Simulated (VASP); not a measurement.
# ZrSi3O8 (Cm) in VASP: single point with PBE

Aim: the single point of ZrSi3O8 with PBE.

All numbers are computed with VASP 6.6.1; they aren't measurements. Logs are shortened: lines on timing, memory, paths and dates and some standing lists are left out, and cuts for length are marked.

**1. The cell of the first run**

The structure is monoclinic, space group Cm (No. 8). Conventional cell: a = 9.809 Å, b = 3.662 Å, c = 7.317 Å, α = 90.00°, β = 110.62°, γ = 90.00°. Within 2.6 Å of Zr (site symmetry m) lie 6 O at 1.95 to 2.15 Å. Si (site symmetry m) has 6 O at 1.80 to 1.88 Å within 2.4 Å. Within 2.3 Å of Si (site symmetry m) lie 6 O at 1.76 to 1.89 Å. Within 2.3 Å of Si (site symmetry m) lie 6 O at 1.70 to 1.90 Å. O (site symmetry m) has 3 Si at 1.80 to 1.89 Å and 2 O at 2.29 Å within 2.4 Å. O (site symmetry m) has 2 Si at 1.86 to 1.90 Å and 1 Zr at 2.11 Å and 8 O at 2.38 to 2.88 Å within 2.9 Å. O (site symmetry m) has 2 Si at 1.76 to 1.84 Å and 1 Zr at 2.02 Å and 2 O at 2.19 to 2.38 Å within 2.4 Å. Within 2.4 Å of O (site symmetry m) lie 3 Si at 1.83 to 1.88 Å and 2 O at 2.29 Å.

**2. Single point, PBE**

Contents of INCAR:

```
SYSTEM = ZrSi3O8
ALGO = Normal
EDIFF = 1E-6
ENCUT = 520
GGA = PE
ISIF = 2
ISMEAR = -1
LASPH = .TRUE.
LCHARG = .FALSE.
LREAL = .FALSE.
LWAVE = .FALSE.
NBANDS = 48
NELM = 80
PREC = Accurate
SIGMA = 0.02
```

Contents of KPOINTS:

```
k-points
0
G
  8 8 4
  0 0 0
```

Contents of POSCAR:

```
ZrSi3O8
1.0
    4.9046789486     -1.8311330419      0.0189459715
    4.9046789486      1.8311330419      0.0189459715
   -2.6035072889      0.0000000000      6.8376829549
Zr Si O
1 3 8
Direct
   -0.0082492744     -0.0082492744      0.0058357172
    0.2665722714      0.2665722714      0.3834789806
    0.0115471278      0.0115471278      0.5049396579
    0.2340022546      0.2340022546      0.8608203279
    0.4621954436      0.4621954436      0.4795226667
    0.2214005420      0.2214005420      0.1141555405
    0.0659349418      0.0659349418      0.3006361211
    0.8120813960      0.8120813960      0.4045680934
    0.4195248489      0.4195248489      0.9499781117
    0.2125141722      0.2125141722      0.6060858479
    0.0451459446      0.0451459446      0.7579195551
    0.7573303315      0.7573303315      0.8820593801
```

Potentials or basis: VASP PAW PBE potentials, release 64 (Zr_sv, Si, O).

On the command line:

```
> cat potpaw_PBE.64/Zr_sv/POTCAR potpaw_PBE.64/Si/POTCAR potpaw_PBE.64/O/POTCAR > POTCAR
> mpirun -np 1 vasp_std > vasp.out
```

OUTCAR:

```text
SYSTEM = ZrSi3O8
   EDIFF = 1E-6
   ENCUT = 520
   GGA = PE
   ISIF = 2
   ISMEAR = -1
   LASPH = .TRUE.
   LREAL = .FALSE.
   NELM = 80
   PREC = Accurate

 ion  position               nearest neighbor table
   1  0.992  0.992  0.006-   9 1.95   9 1.95   7 2.02  11 2.06   6 2.11  12 2.15   4 2.92   4 3.00
                             4 3.00   2 3.11
   2  0.267  0.267  0.383-   5 1.80   7 1.84   6 1.86   8 1.88   8 1.88  10 1.88   3 2.90   3 2.90
                             3 2.93   1 3.11
   3  0.012  0.012  0.505-   7 1.76  11 1.76   8 1.83  10 1.85   5 1.89   5 1.89   4 2.75   2 2.90
                             2 2.90   2 2.93
   4  0.234  0.234  0.861-   9 1.70  11 1.74  10 1.80  12 1.85  12 1.85   6 1.90   3 2.75   1 2.92
                             1 3.00   1 3.00
   5  0.462  0.462  0.480-   2 1.80   3 1.89   3 1.89
   6  0.221  0.221  0.114-   2 1.86   4 1.90   1 2.11
   7  0.066  0.066  0.301-   3 1.76   2 1.84   1 2.02
   8  0.812  0.812  0.405-   3 1.83   2 1.88   2 1.88
   9  0.420  0.420  0.950-   4 1.70   1 1.95   1 1.95
  10  0.213  0.213  0.606-   4 1.80   3 1.85   2 1.88
  11  0.045  0.045  0.758-   4 1.74   3 1.76   1 2.06
  12  0.757  0.757  0.882-   4 1.85   4 1.85   1 2.15

  LATTYP: Found a base centered monoclinic cell.
 ALAT       =     9.8094310821
 B/A-ratio  =     0.3733413338
 C/A-ratio  =     0.7458707167
 COS(beta)  =    -0.3522246259

  Lattice vectors:

 A1 = (   4.9046789486,  -1.8311330419,   0.0189459715)
 A2 = (   4.9046789486,   1.8311330419,   0.0189459715)
 A3 = (  -2.6035072889,   0.0000000000,   6.8376829549)

Analysis of symmetry for initial positions (statically):
=====================================================================
 Subroutine PRICEL returns:
 Original cell was already a primitive cell.

 Routine SETGRP: Setting up the symmetry group for a
 base centered monoclinic supercell.

 Subroutine GETGRP returns: Found  2 space group operations
 (whereof  2 operations were pure point group operations)
 out of a pool of  4 trial point group operations.

The static configuration has the point symmetry C_1h.

Analysis of symmetry for dynamics (positions and initial velocities):
=====================================================================
 Subroutine PRICEL returns:
 Original cell was already a primitive cell.

 Routine SETGRP: Setting up the symmetry group for a
 base centered monoclinic supercell.

 Subroutine GETGRP returns: Found  2 space group operations
 (whereof  2 operations were pure point group operations)
 out of a pool of  4 trial point group operations.

The dynamic configuration has the point symmetry C_1h.

 Subroutine INISYM returns: Found  2 space group operations
 (whereof  2 operations are pure point group operations),
 and found     1 'primitive' translations

----------------------------------------------------------------------------------------

                                     Primitive cell

  volume of cell :     123.0007

  direct lattice vectors                    reciprocal lattice vectors
     4.904678949 -1.831133042  0.018945971     0.101793753 -0.273054982  0.038758857
     4.904678949  1.831133042  0.018945971     0.101793753  0.273054982  0.038758857
    -2.603507289  0.000000000  6.837682955    -0.000564104  0.000000000  0.146033585

  length of vectors
     5.235387546  5.235387546  7.316567392     0.293978299  0.293978299  0.146034674

  position of ions in fractional coordinates (direct lattice)
     0.991750726  0.991750726  0.005835717
     0.266572271  0.266572271  0.383478981
     0.011547128  0.011547128  0.504939658
     0.234002255  0.234002255  0.860820328
     0.462195444  0.462195444  0.479522667
     0.221400542  0.221400542  0.114155541
     0.065934942  0.065934942  0.300636121
     0.812081396  0.812081396  0.404568093
     0.419524849  0.419524849  0.949978112
     0.212514172  0.212514172  0.606085848
     0.045145945  0.045145945  0.757919555
     0.757330332  0.757330332  0.882059380

  ion indices of the primitive-cell ions
   primitive index   ion index
                 1           1
                 2           2
                 3           3
                 4           4
                 5           5
                 6           6
                 7           7
                 8           8
                 9           9
                10          10
                11          11
                12          12

----------------------------------------------------------------------------------------

 KPOINTS: k-points

Automatic generation of k-mesh.
 Grid dimensions read from file:
 generate k-points for:    8    8    4

 Generating k-lattice:

  Cartesian coordinates                     Fractional coordinates (reciprocal lattice)
     0.012724219 -0.034131873  0.004844857     0.125000000 -0.000000000  0.000000000
     0.012724219  0.034131873  0.004844857    -0.000000000  0.125000000  0.000000000
    -0.000141026  0.000000000  0.036508396     0.000000000  0.000000000  0.250000000

  Length of vectors
     0.036747287  0.036747287  0.036508669

  Shift w.r.t. Gamma in fractional coordinates (k-lattice)
     0.000000000  0.000000000  0.000000000

 Subroutine IBZKPT returns following result:
 ===========================================

 Found     78 irreducible k-points:

 Following reciprocal coordinates:
            Coordinates               Weight
  0.000000  0.000000  0.000000      1.000000
  0.125000 -0.000000  0.000000      4.000000
  0.250000 -0.000000  0.000000      4.000000
  0.375000  0.000000 -0.000000      4.000000
  0.500000 -0.000000  0.000000      2.000000
  0.125000  0.125000  0.000000      2.000000
[... 16 lines left out ...]
  0.125000  0.000000  0.250000      4.000000
  0.250000 -0.000000  0.250000      4.000000
 [... further k-points ...]
   k-points           NKPTS =     78   k-points in BZ     NKDIM =     78   number of bands    NBANDS=     48
   number of dos      NEDOS =    301   number of ions     NIONS =     12
   total plane-waves  NPLWV =  86400
   dimension x,y,z NGX =    40 NGY =   40 NGZ =   54
   dimension x,y,z NGXF=    80 NGYF=   80 NGZF=  108
   ions per type =               1   3   8
   NGX,Y,Z   is equivalent  to a cutoff of  12.70, 12.70, 12.27 a.u.
   NGXF,Y,Z  is equivalent  to a cutoff of  25.40, 25.40, 24.54 a.u.
 SYSTEM =  ZrSi3O8
   PREC   = accura    normal or accurate (medium, high low for compatibility)
   ISTART =      0    job   : 0-new  1-cont  2-samecut
   ICHARG =      2    charge: 1-file 2-atom 10-const
   ISPIN  =      1    spin polarized calculation?
   LNONCOLLINEAR =      F non collinear calculations
   LSORBIT =      F    spin-orbit coupling
   LASPH  =      T    aspherical Exc in radial PAW
   ENCUT  =  520.0 eV  38.22 Ry    6.18 a.u.   9.73  9.73 13.60*2*pi/ulx,y,z
   NELM   =     80;   NELMIN=  2; NELMDL= -5     # of ELM steps
   EDIFF  = 0.1E-05   stopping-criterion for ELM
   LREAL  =      F    real-space projection
   EDIFFG = 0.1E-04   stopping-criterion for IOM
   NSW    =      0    number of steps for IOM
   IBRION =     -1    ionic relax: 0-MD 1-quasi-New 2-CG
   NFREE  =      0    steps in history (QN), initial steepest desc. (CG)
   ISIF   =      2    stress and relaxation
   ISYM   =      2    0-nonsym 1-usesym 2-fastsym
   POTIM  = 0.5000    time-step for ionic-motion
   TEBEG  =    0.0;   TEEND  =   0.0 temperature during run
   PSTRESS=    0.0 pullay stress
   NELECT =      72.0000    total number of electrons
   NUPDOWN=      -1.0000    fix difference up-down
   EMIN   =  10.00;   EMAX   =-10.00  energy-range for DOS
   EFERMI =   0.00;   METHOD = LEGACY
   ISMEAR =    -1;   SIGMA  =   0.02  broadening in eV -4-tet -1-fermi 0-gaus
   EFERMI_NEDOS =   21; number of points for ismear=-14 and -15
   IALGO  =     38    algorithm
   IMIX   =      4    mixing-type and parameters
     AMIX     =   0.40;   BMIX     =  1.00
     AMIX_MAG =   1.60;   BMIX_MAG =  1.00
  volume/ion in A,a.u.               =      10.25        69.17
  Fermi-wavevector in a.u.,A,eV,Ry     =   1.369461  2.587907 25.516695  1.875424
  Thomas-Fermi vector in A             =   2.495334
   LORBIT       =      0    0 simple, 1 ext, 2 COOP (PROOUT), +10 PAW based schemes
   GGA     = PE    functional components
   LHFCALC =     F    Hartree Fock is set to
   AEXX    =    0.0000 exact exchange contribution
   IVDW    =     0    specifies the selected vdW correction
   LEPSILON=     F    determine dielectric tensor
   LRPA    =     F    only Hartree local field effects (RPA)
 non-spin polarized calculation
  energy-cutoff  :      520.00
  volume of cell :      123.00
 maximum number of plane-waves:      3328
   NGX = 19   NGY = 19   NGZ = 27

 number of electron      71.9999994 magnetization

 Free energy of the ion-electron system (eV)
  ---------------------------------------------------
  ext. energy  EPLUGINS =         0.00000000
  ---------------------------------------------------
  free energy    TOTEN  =       -96.05934152 eV

  energy without entropy =      -96.05934152  energy(sigma->0) =      -96.05934152

 E-fermi :   5.7245     XC(G=0): -10.9144

 val. band max:        5.2771254466   @ k =  -0.2500   0.2500   0.0000
 cond. band min:       9.3689989610   @ k =   0.5000   0.3750   0.5000
 fundamental gap:      4.0918735145
 Fermi energy:         5.7244584910

 k-point     1 :       0.0000    0.0000    0.0000
  band No.  band energies     occupation
      1     -42.4112      2.00000
      2     -20.8716      2.00000
      3     -20.8177      2.00000
      4     -20.7300      2.00000
      5     -15.3081      2.00000
      6     -14.0611      2.00000
[... 40 lines left out ...]
     47      15.9383      0.00000
     48      16.0438      0.00000
[... 1171 lines left out ...]
     47      15.5223      0.00000
     48      15.9688      0.00000

 [... further k-points ...]

------------------------ aborting loop because EDIFF is reached ----------------------------------------

  FORCE on cell =-STRESS in cart. coord.  units (eV):
  Direction    XX          YY          ZZ          XY          YZ          ZX
  --------------------------------------------------------------------------------------
  -------------------------------------------------------------------------------------
  Total        0.3423985      0.1500131      0.1598216      0.0000000      0.0000000      0.1297234
  in kB        4.4599980      1.9540335      2.0817970      0.0000000      0.0000000      1.6897448
  external PRESSURE =       2.8319428 kB  Pullay stress =       0.0000000 kB

 VOLUME and BASIS-vectors are now :
 -----------------------------------------------------------------------------
  energy-cutoff  :      520.00
  volume of cell :      123.00
      direct lattice vectors                 reciprocal lattice vectors
     4.904678949 -1.831133042  0.018945971     0.101793753 -0.273054982  0.038758857
     4.904678949  1.831133042  0.018945971     0.101793753  0.273054982  0.038758857
    -2.603507289  0.000000000  6.837682955    -0.000564104  0.000000000  0.146033585

 POSITION                                       TOTAL-FORCE (eV/Angst)
 -----------------------------------------------------------------------------------
      9.71324      0.00000      0.07748         0.018776      0.000000     -0.000139
      1.61651      0.00000      2.63221        -0.017186      0.000000      0.000103
     -1.20134      0.00000      3.45305        -0.009789      0.000000     -0.001881
      0.05426      0.00000      5.89488        -0.000609      0.000000      0.010427
      3.28540      0.00000      3.29634         0.013073      0.000000      0.004696
      1.87459      0.00000      0.78895         0.017022      0.000000     -0.000633
     -0.13593      0.00000      2.05815         0.002151      0.000000      0.018871
      6.91270      0.00000      2.79708        -0.002059      0.000000     -0.002056
      1.64199      0.00000      6.51155        -0.007331      0.000000     -0.004585
      0.50668      0.00000      4.15228         0.007339      0.000000     -0.006723
     -1.53040      0.00000      5.18412        -0.009787      0.000000     -0.014613
      5.13248      0.00000      6.05994        -0.011600      0.000000     -0.003468
 -----------------------------------------------------------------------------------
    total drift:                                0.000112     -0.000000     -0.000181

  FREE ENERGIE OF THE ION-ELECTRON SYSTEM (eV)
  ---------------------------------------------------
  free  energy   TOTEN  =       -96.0593415234 eV

  energy  without entropy=      -96.0593415234  energy(sigma->0) =      -96.05934152
```

Wall time 17 min (1 thread of Intel Xeon 8481C, shared host); peak memory 0.52 GiB.

Results:

```yaml
Free_energy: -96.0593 eV
Pressure: 0.3 GPa
Largest_force: 0.019 eV/Å
Band_gap_on_the_k_mesh: 4.09 eV (least direct gap 4.14 eV)
```

Forces in eV/Å, atoms in the order of the input:
```
Zr   0.019  0.000  0.000
Si  -0.017  0.000  0.000
Si  -0.010  0.000 -0.002
Si  -0.001  0.000  0.010
O    0.013  0.000  0.005
O    0.017  0.000 -0.001
O    0.002  0.000  0.019
O   -0.002  0.000 -0.002
O   -0.007  0.000 -0.005
O    0.007  0.000 -0.007
O   -0.010  0.000 -0.015
O   -0.012  0.000 -0.003
```

Stress tensor (GPa, compression positive):
```
0.45 0.00 0.17
0.00 0.20 0.00
0.17 0.00 0.21
```

Levels at points of the mesh, in eV from the valence-band top:
| k point | band 34 | band 35 | band 36 | band 37 | band 38 | band 39 |
| --- | --- | --- | --- | --- | --- | --- |
| (0.00, 0.00, 0.00) | -0.93 | -0.72 | -0.62 | 4.27 | 4.31 | 5.13 |
| (0.50, 0.00, 0.00) | -1.34 | -0.53 | -0.01 | 4.16 | 4.72 | 5.61 |
| (0.50, 0.50, 0.00) | -0.89 | -0.60 | -0.49 | 4.27 | 4.73 | 5.65 |
| (0.00, 0.00, 0.50) | -1.14 | -0.99 | -0.64 | 4.35 | 4.77 | 5.37 |
| (0.50, 0.00, 0.50) | -0.82 | -0.73 | -0.06 | 4.15 | 4.58 | 5.58 |
| (0.50, 0.50, 0.50) | -0.94 | -0.89 | -0.69 | 4.21 | 4.26 | 6.16 |

A k mesh can miss the band edges.
